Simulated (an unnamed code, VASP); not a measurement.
Two plane-wave programs on Bi

```
Bi
1.0
     4.53900    0.00000    0.00000
    -2.26950    3.93089    0.00000
     0.00000    0.00000   11.65156
Bi
2
Direct
  0.33333 0.66667 0.25000
  0.66667 0.33333 0.75000
```

Change from the starting cell: strain +0.000 along x and y, -0.015 along z, atoms carried along.

Alike in both runs: task single point; functional r2SCAN; k mesh 12 × 12 × 4; occupations gaussian, width 0.15 eV; no spin polarisation.

|  | VASP | unnamed code |
| --- | --- | --- |
| version | VASP 6.6.1 | unnamed code |
| potentials or method | VASP PAW PBE potentials, release 64 (Bi_d) | scalar-relativistic, plane waves, PAW |
| plane-wave cutoff (eV) | 520 | 500 |
| valence electrons in the cell | 30 | 30 |

The unnamed code gave:

```
gap on the k mesh at the Fermi level (eV)                     : none
pressure (GPa)                                                : -3.5
traceless stress, the component that is largest in VASP (GPa) : 3.02
```

Question: Estimate VASP's values.

Answer: gap on the k mesh at the Fermi level (eV): none; pressure (GPa): -3.6; traceless stress, the component that is largest in VASP (GPa): 3.02.

VASP's potentials were made for PBE, not for r2SCAN. A gap of «none» marks a metal or a gap that the smearing closes. The functional is the same, so the differences come from potentials, cutoffs and numerics.

Neither program's run includes spin-orbit coupling.

How long it took:

|  | VASP | unnamed code |
| --- | --- | --- |
| wall time | not given | 29 s |
| run on | 1 core | 1 thread |
| processor | Intel Xeon 6975P-C (Granite Rapids) | Arm Neoverse V2 |
| launch command | `mpirun -np 1 vasp_std > vasp.out` | `dft run input.yaml --threads 1 --pin off --max-ram 2560MiB --backend cpu --events-out ev --progress --plain --runs-dir out` |

Each time is that of a single run on a host shared with other jobs, which can slow it. A time includes anything else that the run computed. The unnamed code was a development build.
